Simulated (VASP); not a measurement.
Here is a VASP 6.6.1 calculation.

The input INCAR:

```
SYSTEM = As2Se
PREC     = Accurate       ! precision mode
ENCUT    = 600            ! plane-wave cutoff, eV
EDIFF    = 1E-7           ! SCF threshold, eV
ISMEAR   = 0              ! smearing method
SIGMA    = 0.1            ! smearing width, eV
LREAL    = .FALSE.        ! projectors in reciprocal space
LASPH    = .TRUE.         ! aspherical terms in the spheres
NELM     = 100            ! most SCF steps
ALGO     = Normal         ! electronic algorithm
ISIF     = 3              ! what is computed and relaxed
LWAVE    = .FALSE.        ! write WAVECAR
LCHARG   = .FALSE.        ! write CHGCAR
GGA      = PE             ! functional
IBRION   = 2              ! ionic algorithm
NSW      = 90             ! ionic steps
EDIFFG   = -0.04          ! ionic threshold
```

File KPOINTS:

```
regular mesh
0
G
  4 4 4
  0 0 0
```

Contents of POSCAR:

```
As2Se
1.0
    3.7731489500      0.0000000000      0.0000000000
    0.0000000000      3.7731489500      0.0000000000
    0.0000000000      0.0000000000      5.5947404900
As Se
2 1
Direct
    0.5000000000      0.0000000000      0.7777620000
    0.0000000000      0.5000000000      0.2222380000
    0.0000000000      0.0000000000      0.5000000000
```

Potentials or basis: VASP PAW PBE potentials, release 64 (As, Se).

Command:

```sh
$ cat potpaw_PBE.64/As/POTCAR potpaw_PBE.64/Se/POTCAR > POTCAR
$ mpirun -np 1 vasp_std > vasp.out
```

Q: Predict the relaxed cell.

A: a = 3.442 Å, b = 3.442 Å, c = 5.752 Å, α = 90.00°, β = 90.00°, γ = 90.00°.

Q: What does it give for the space group after relaxing (to 0.1 Å)?

A: P-4m2 (No. 115).

Q: What does it give for the relaxed volume?

A: 22.71 Å³/atom.

Q: Estimate the band gap on the k mesh.

A: Zero (bands 8 and 9 overlap by 2.33 eV).

Forces on the atoms (eV/Å):
```
As   0.000  0.000 -0.039
As   0.000  0.000  0.039
Se   0.000  0.000  0.000
```

Caveat: the k points lie up to 0.46 Å⁻¹ apart in the final cell, too coarse for converged energies and pressures of a metal.

Cost: the PBE cell relaxation behind this (3 atoms in its input) took 4.1 min on one MPI rank of AMD EPYC 7R13 (Zen 3). The host was shared with other jobs, which can slow a run.
